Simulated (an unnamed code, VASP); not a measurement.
# Ti: VASP beside the unnamed code

INCAR

```
SYSTEM = Ti
PREC = Accurate
ENCUT = 520
EDIFF = 1E-7
ISMEAR = -1
SIGMA = 0.1
LREAL = .FALSE.
LASPH = .TRUE.
NELM = 60
ALGO = Normal
ISIF = 2
LWAVE = .FALSE.
LCHARG = .TRUE.
GGA = PS
LELF = .TRUE.
LVHAR = .TRUE.
NBANDS = 19
```

KPOINTS

```
Automatic mesh
0
G
  16 16 8
  0 0 0
```

POSCAR

```
Ti
1.0
   -1.8986462783      1.5578015033      1.3899911513
    1.5578015033     -1.8986462783      1.3899911513
    3.4533917893      3.4533917893     -2.0142489808
Ti
2
Direct
    0.9584060301      0.0415939699      0.0000000000
    0.7915939699      0.2084060301      0.5000000000
```

Input for the unnamed code:

```yaml
crystal:
  lattice:
    - [-1.8986462783, 1.5578015033, 1.3899911513]
    - [1.5578015033, -1.8986462783, 1.3899911513]
    - [3.4533917893, 3.4533917893, -2.0142489808]
  atoms:
    - { symbol: Ti, position: [0.9584060301, 0.0415939699, 0.0] }
    - { symbol: Ti, position: [0.7915939699, 0.2084060301, 0.5] }
hamiltonian:
  xc: pbesol
  pseudopotentials:
    kind: paw
    paw:
      Ti: "pseudopotentials/Ti.paw"
basis:
  ecutwfc: 420
  fft_grid_basis: typed
kpoints:
  mp_grid: { grid: [16, 16, 8], shift: [0, 0, 0] }
magnetization:
  spin_polarized: false
scf:
  occupations: { method: fermi_dirac, width: 0.1 }
  lower_state_search: "off"
output:
  stress: true
  write_density: true
  write_potential: true
  elf: true
  volumetric_format: npy
```

Alike in both runs: task single point; functional PBEsol; k mesh 16 × 16 × 8; occupations fermi-dirac, width 0.1 eV; no spin polarisation.

|  | VASP | unnamed code |
| --- | --- | --- |
| version | VASP 6.6.1 | unnamed code |
| potentials or method | VASP PAW PBE potentials, release 64 (Ti_sv) | plane waves (420 eV) with PAW, scalar-relativistic |
| plane-wave cutoff (eV) | 520 | 420 |
| valence electrons in the cell | 24 | 24 |

```csv
,VASP,unnamed code,unnamed code less VASP
pressure (GPa),10.9,11.4,+0.48
"traceless stress, the component that is largest in VASP (GPa)",0.17,0.16,-0.007
```

VASP's potentials were made for PBE, not for PBEsol, and the unnamed code warns of the same on its side. With one functional, cell and mesh, what is left measures potentials, basis and numerics.

Time and hardware:

|  | VASP | unnamed code |
| --- | --- | --- |
| wall time | not given | 12 s |
| run on | 1 core | 2 threads |
| processor | Intel Xeon 6975P-C (Granite Rapids) | Arm Neoverse V2 |
| launch command | `mpirun -np 1 vasp_std > vasp.out` | `dft run input.yaml --threads 2 --pin off --max-ram 5120MiB --backend cpu --events-out ev --progress --plain --runs-dir out` |

Each run was timed once on a host shared with other jobs, which can slow it. A time includes anything else that the run computed. The unnamed code was a development build.
